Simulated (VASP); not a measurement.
# BaZrO3 (Pm-3m) in VASP: single point with PBE

Aim: the single point of BaZrO3 with PBE.

All numbers are computed with VASP 6.6.1; they aren't measurements. Logs are shortened: lines on timing, memory, paths and dates and some standing lists are left out, and cuts for length are marked.

**1. The cell of the first run**

Symmetry: Pm-3m, No. 221, cubic system. Conventional cell: a = 4.227 Å, b = 4.227 Å, c = 4.227 Å, α = 90.00°, β = 90.00°, γ = 90.00°. Ba (site symmetry m-3m) has 12 O at 2.99 Å and 8 Zr at 3.66 Å within 3.9 Å. Within 2.8 Å of Zr (site symmetry m-3m) lie 6 O at 2.11 Å. O (site symmetry 4/mmm) has 2 Zr at 2.11 Å within 2.8 Å.

**2. Single point, PBE**

File INCAR:

```
SYSTEM = BaZrO3
PREC = Accurate
ENCUT = 600
EDIFF = 1E-6
ISMEAR = 0
SIGMA = 0.02
LREAL = .False.
LASPH = .True.
NELM = 120
ALGO = Normal
ISIF = 2
LWAVE = .False.
LCHARG = .False.
GGA = PE
NBANDS = 28
GGA_COMPAT = .False.
```

File KPOINTS:

```
Automatic mesh
0
Gamma
  6 6 6
  0 0 0
```

File POSCAR:

```
BaZrO3
1.0
    4.2272125868      0.0000000000      0.0000000000
    0.0000000000      4.2272125868      0.0000000000
    0.0000000000      0.0000000000      4.2272125868
Ba Zr O
1 1 3
Direct
    0.0000000000      0.0000000000      0.0000000000
    0.5000000000      0.5000000000      0.5000000000
    0.5000000000      0.5000000000      0.0000000000
    0.0000000000      0.5000000000      0.5000000000
    0.5000000000      0.0000000000      0.5000000000
```

Potentials or basis: VASP PAW PBE potentials, release 64 (Ba_sv, Zr_sv, O).

The run is started by

```
> cat potpaw_PBE.64/Ba_sv/POTCAR potpaw_PBE.64/Zr_sv/POTCAR potpaw_PBE.64/O/POTCAR > POTCAR
> mpirun -np 1 vasp_std > vasp.out
```

OUTCAR:

```text
SYSTEM = BaZrO3
   PREC = Accurate
   ENCUT = 600
   EDIFF = 1E-6
   ISMEAR = 0
   LREAL = .False.
   LASPH = .True.
   NELM = 120
   ISIF = 2
   GGA = PE

 ion  position               nearest neighbor table
   1  0.000  0.000  0.000-   3 2.99   4 2.99   5 2.99   4 2.99   5 2.99   3 2.99   4 2.99   4 2.99
                             3 2.99   5 2.99   5 2.99   3 2.99   2 3.66   2 3.66   2 3.66   2 3.66
   2  0.500  0.500  0.500-   3 2.11   4 2.11   5 2.11   3 2.11   5 2.11   4 2.11   1 3.66   1 3.66
                             1 3.66   1 3.66   1 3.66   1 3.66   1 3.66   1 3.66
   3  0.500  0.500  0.000-   2 2.11   2 2.11   1 2.99   1 2.99   1 2.99   1 2.99
   4  0.000  0.500  0.500-   2 2.11   2 2.11   1 2.99   1 2.99   1 2.99   1 2.99
   5  0.500  0.000  0.500-   2 2.11   2 2.11   1 2.99   1 2.99   1 2.99   1 2.99

  LATTYP: Found a simple cubic cell.
 ALAT       =     4.2272125868

  Lattice vectors:

 A1 = (   4.2272125868,   0.0000000000,   0.0000000000)
 A2 = (   0.0000000000,   4.2272125868,   0.0000000000)
 A3 = (   0.0000000000,   0.0000000000,   4.2272125868)

Analysis of symmetry for initial positions (statically):
=====================================================================
 Subroutine PRICEL returns:
 Original cell was already a primitive cell.

 Routine SETGRP: Setting up the symmetry group for a
 simple cubic supercell.

 Subroutine GETGRP returns: Found 48 space group operations
 (whereof 48 operations were pure point group operations)
 out of a pool of 48 trial point group operations.

The static configuration has the point symmetry O_h .

Analysis of symmetry for dynamics (positions and initial velocities):
=====================================================================
 Subroutine PRICEL returns:
 Original cell was already a primitive cell.

 Routine SETGRP: Setting up the symmetry group for a
 simple cubic supercell.

 Subroutine GETGRP returns: Found 48 space group operations
 (whereof 48 operations were pure point group operations)
 out of a pool of 48 trial point group operations.

The dynamic configuration has the point symmetry O_h .

 Subroutine INISYM returns: Found 48 space group operations
 (whereof 48 operations are pure point group operations),
 and found     1 'primitive' translations

----------------------------------------------------------------------------------------

                                     Primitive cell

  volume of cell :      75.5374

  direct lattice vectors                    reciprocal lattice vectors
     4.227212587  0.000000000  0.000000000     0.236562505  0.000000000  0.000000000
     0.000000000  4.227212587  0.000000000     0.000000000  0.236562505  0.000000000
     0.000000000  0.000000000  4.227212587     0.000000000  0.000000000  0.236562505

  length of vectors
     4.227212587  4.227212587  4.227212587     0.236562505  0.236562505  0.236562505

  position of ions in fractional coordinates (direct lattice)
     0.000000000  0.000000000  0.000000000
     0.500000000  0.500000000  0.500000000
     0.500000000  0.500000000  0.000000000
     0.000000000  0.500000000  0.500000000
     0.500000000  0.000000000  0.500000000

  ion indices of the primitive-cell ions
   primitive index   ion index
                 1           1
                 2           2
                 3           3
                 4           4
                 5           5

----------------------------------------------------------------------------------------

 KPOINTS: Automatic mesh

Automatic generation of k-mesh.
 Grid dimensions read from file:
 generate k-points for:    6    6    6

 Generating k-lattice:

  Cartesian coordinates                     Fractional coordinates (reciprocal lattice)
     0.039427084  0.000000000  0.000000000     0.166666667  0.000000000  0.000000000
     0.000000000  0.039427084  0.000000000     0.000000000  0.166666667  0.000000000
     0.000000000  0.000000000  0.039427084     0.000000000  0.000000000  0.166666667

  Length of vectors
     0.039427084  0.039427084  0.039427084

  Shift w.r.t. Gamma in fractional coordinates (k-lattice)
     0.000000000  0.000000000  0.000000000

 Subroutine IBZKPT returns following result:
 ===========================================

 Found     20 irreducible k-points:

 Following reciprocal coordinates:
            Coordinates               Weight
  0.000000  0.000000  0.000000      1.000000
  0.166667  0.000000  0.000000      6.000000
  0.333333  0.000000  0.000000      6.000000
  0.500000  0.000000  0.000000      3.000000
  0.166667  0.166667  0.000000     12.000000
  0.333333  0.166667  0.000000     24.000000
[... 12 lines left out ...]
  0.500000  0.500000  0.333333      6.000000
  0.500000  0.500000  0.500000      1.000000
   k-points           NKPTS =     20   k-points in BZ     NKDIM =     20   number of bands    NBANDS=     28
   number of dos      NEDOS =    301   number of ions     NIONS =      5
   total plane-waves  NPLWV =  46656
   dimension x,y,z NGX =    36 NGY =   36 NGZ =   36
   dimension x,y,z NGXF=    72 NGYF=   72 NGZF=   72
   ions per type =               1   1   3
   NGX,Y,Z   is equivalent  to a cutoff of  14.16, 14.16, 14.16 a.u.
   NGXF,Y,Z  is equivalent  to a cutoff of  28.32, 28.32, 28.32 a.u.
 SYSTEM =  BaZrO3
   PREC   = accura    normal or accurate (medium, high low for compatibility)
   ISTART =      0    job   : 0-new  1-cont  2-samecut
   ICHARG =      2    charge: 1-file 2-atom 10-const
   ISPIN  =      1    spin polarized calculation?
   LNONCOLLINEAR =      F non collinear calculations
   LSORBIT =      F    spin-orbit coupling
   LASPH  =      T    aspherical Exc in radial PAW
   ENCUT  =  600.0 eV  44.10 Ry    6.64 a.u.   8.44  8.44  8.44*2*pi/ulx,y,z
   NELM   =    120;   NELMIN=  2; NELMDL= -5     # of ELM steps
   EDIFF  = 0.1E-05   stopping-criterion for ELM
   LREAL  =      F    real-space projection
   EDIFFG = 0.1E-04   stopping-criterion for IOM
   NSW    =      0    number of steps for IOM
   IBRION =     -1    ionic relax: 0-MD 1-quasi-New 2-CG
   NFREE  =      0    steps in history (QN), initial steepest desc. (CG)
   ISIF   =      2    stress and relaxation
   ISYM   =      2    0-nonsym 1-usesym 2-fastsym
   POTIM  = 0.5000    time-step for ionic-motion
   TEBEG  =    0.0;   TEEND  =   0.0 temperature during run
   PSTRESS=    0.0 pullay stress
   NELECT =      40.0000    total number of electrons
   NUPDOWN=      -1.0000    fix difference up-down
   EMIN   =  10.00;   EMAX   =-10.00  energy-range for DOS
   EFERMI =   0.00;   METHOD = LEGACY
   ISMEAR =     0;   SIGMA  =   0.02  broadening in eV -4-tet -1-fermi 0-gaus
   EFERMI_NEDOS =   21; number of points for ismear=-14 and -15
   IALGO  =     38    algorithm
   IMIX   =      4    mixing-type and parameters
     AMIX     =   0.40;   BMIX     =  1.00
     AMIX_MAG =   1.60;   BMIX_MAG =  1.00
  volume/ion in A,a.u.               =      15.11       101.95
  Fermi-wavevector in a.u.,A,eV,Ry     =   1.324466  2.502877 23.867470  1.754210
  Thomas-Fermi vector in A             =   2.453998
   LORBIT       =      0    0 simple, 1 ext, 2 COOP (PROOUT), +10 PAW based schemes
   GGA     = PE    functional components
   LHFCALC =     F    Hartree Fock is set to
   AEXX    =    0.0000 exact exchange contribution
   IVDW    =     0    specifies the selected vdW correction
   LEPSILON=     F    determine dielectric tensor
   LRPA    =     F    only Hartree local field effects (RPA)
 non-spin polarized calculation
 Gauss-broadening in eV      SIGMA  =   0.02
  energy-cutoff  :      600.00
  volume of cell :       75.54
 maximum number of plane-waves:      2560
 NGX is ok and might be reduce to    36
   NGX = 17   NGY = 17   NGZ = 17

 number of electron      40.0000022 magnetization

 Free energy of the ion-electron system (eV)
  ---------------------------------------------------
  ext. energy  EPLUGINS =         0.00000000
  ---------------------------------------------------
  free energy    TOTEN  =       -41.73101568 eV

  energy without entropy =      -41.73101568  energy(sigma->0) =      -41.73101568

 E-fermi :   3.7982     XC(G=0): -10.6424

 val. band max:        3.6073427940   @ k =   0.5000   0.5000   0.5000
 cond. band min:       6.7405373866   @ k =   0.0000   0.0000   0.0000
 fundamental gap:      3.1331945926
 Fermi energy:         3.7981963743

 k-point     1 :       0.0000    0.0000    0.0000
  band No.  band energies     occupation
      1     -43.5717      2.00000
      2     -21.7869      2.00000
      3     -21.6991      2.00000
      4     -21.6991      2.00000
      5     -21.6991      2.00000
      6     -12.7192      2.00000
[... 20 lines left out ...]
     27      10.7869      0.00000
     28      10.7869      0.00000

 k-point     2 :       0.1667    0.0000    0.0000
  band No.  band energies     occupation
      1     -43.5710      2.00000
      2     -21.8704      2.00000
      3     -21.6976      2.00000
      4     -21.6976      2.00000
      5     -21.6585      2.00000
      6     -12.7189      2.00000
[... 20 lines left out ...]
     27      10.7874      0.00000
     28      11.6178      0.00000

 k-point     3 :       0.3333    0.0000    0.0000
  band No.  band energies     occupation
      1     -43.5696      2.00000
      2     -21.9937      2.00000
      3     -21.6946      2.00000
      4     -21.6946      2.00000
      5     -21.6170      2.00000
      6     -12.8078      2.00000
[... 20 lines left out ...]
     27      11.0938      0.00000
     28      11.1894      0.00000

 k-point     4 :       0.5000    0.0000    0.0000
  band No.  band energies     occupation
      1     -43.5688      2.00000
      2     -22.0490      2.00000
      3     -21.6931      2.00000
      4     -21.6931      2.00000
      5     -21.6006      2.00000
      6     -12.8605      2.00000
[... 20 lines left out ...]
     27      10.8156      0.00000
     28      11.9599      0.00000

 k-point     5 :       0.1667    0.1667    0.0000
  band No.  band energies     occupation
      1     -43.5703      2.00000
      2     -21.8873      2.00000
      3     -21.7544      2.00000
      4     -21.6961      2.00000
      5     -21.6282      2.00000
      6     -12.6690      2.00000
[... 20 lines left out ...]
     27      11.2163      0.00000
     28      11.5805      0.00000

 k-point     6 :       0.3333    0.1667    0.0000
  band No.  band energies     occupation
      1     -43.5689      2.00000
      2     -21.9720      2.00000
      3     -21.7624      2.00000
      4     -21.6932      2.00000
      5     -21.6182      2.00000
      6     -12.7013      2.00000
[... 339 lines left out ...]
      5     -21.6650      2.00000
      6     -11.9847      2.00000
[... 20 lines left out ...]
     27      11.7555      0.00000
     28      11.7555      0.00000

 k-point    18 :       0.5000    0.3333    0.3333
  band No.  band energies     occupation
      1     -43.5646      2.00000
      2     -21.9203      2.00000
      3     -21.8553      2.00000
      4     -21.8537      2.00000
      5     -21.6773      2.00000
      6     -11.9276      2.00000
[... 20 lines left out ...]
     27      11.7146      0.00000
     28      12.3849      0.00000

 k-point    19 :       0.5000    0.5000    0.3333
  band No.  band energies     occupation
      1     -43.5639      2.00000
      2     -21.9070      2.00000
      3     -21.9070      2.00000
      4     -21.8526      2.00000
      5     -21.6810      2.00000
      6     -11.8369      2.00000
[... 20 lines left out ...]
     27      11.9691      0.00000
     28      12.7003      0.00000

 k-point    20 :       0.5000    0.5000    0.5000
  band No.  band energies     occupation
      1     -43.5632      2.00000
      2     -21.9050      2.00000
      3     -21.9050      2.00000
      4     -21.9050      2.00000
      5     -21.6729      2.00000
      6     -11.5784      2.00000
[... 20 lines left out ...]
     27      12.5844      0.00000
     28      12.5844      0.00000

------------------------ aborting loop because EDIFF is reached ----------------------------------------

  FORCE on cell =-STRESS in cart. coord.  units (eV):
  Direction    XX          YY          ZZ          XY          YZ          ZX
  --------------------------------------------------------------------------------------
  -------------------------------------------------------------------------------------
  Total        0.3711339      0.3711339      0.3711339      0.0000000      0.0000000     -0.0000000
  in kB        7.8718878      7.8718878      7.8718878      0.0000000      0.0000000     -0.0000000
  external PRESSURE =       7.8718878 kB  Pullay stress =       0.0000000 kB

 VOLUME and BASIS-vectors are now :
 -----------------------------------------------------------------------------
  energy-cutoff  :      600.00
  volume of cell :       75.54
      direct lattice vectors                 reciprocal lattice vectors
     4.227212587  0.000000000  0.000000000     0.236562505  0.000000000  0.000000000
     0.000000000  4.227212587  0.000000000     0.000000000  0.236562505  0.000000000
     0.000000000  0.000000000  4.227212587     0.000000000  0.000000000  0.236562505

 POSITION                                       TOTAL-FORCE (eV/Angst)
 -----------------------------------------------------------------------------------
      0.00000      0.00000      0.00000         0.000000      0.000000      0.000000
      2.11361      2.11361      2.11361         0.000000      0.000000      0.000000
      2.11361      2.11361      0.00000         0.000000      0.000000      0.000000
      0.00000      2.11361      2.11361         0.000000      0.000000      0.000000
      2.11361      0.00000      2.11361         0.000000      0.000000      0.000000
 -----------------------------------------------------------------------------------
    total drift:                                0.000000      0.000000      0.000000

  FREE ENERGIE OF THE ION-ELECTRON SYSTEM (eV)
  ---------------------------------------------------
  free  energy   TOTEN  =       -41.7310156835 eV

  energy  without entropy=      -41.7310156835  energy(sigma->0) =      -41.73101568
```

It took 50 s on 1 thread of Intel Xeon 8481C, shared host; peak memory 0.23 GiB.

What came out:

| Quantity | Value |
| --- | --- |
| Free energy | -41.7310 eV |
| Pressure | 0.8 GPa |
| Band gap on the k mesh | 3.13 eV (least direct gap 3.38 eV) |

Caveat: spin-orbit coupling is left out, which moves the levels of the heavy elements.
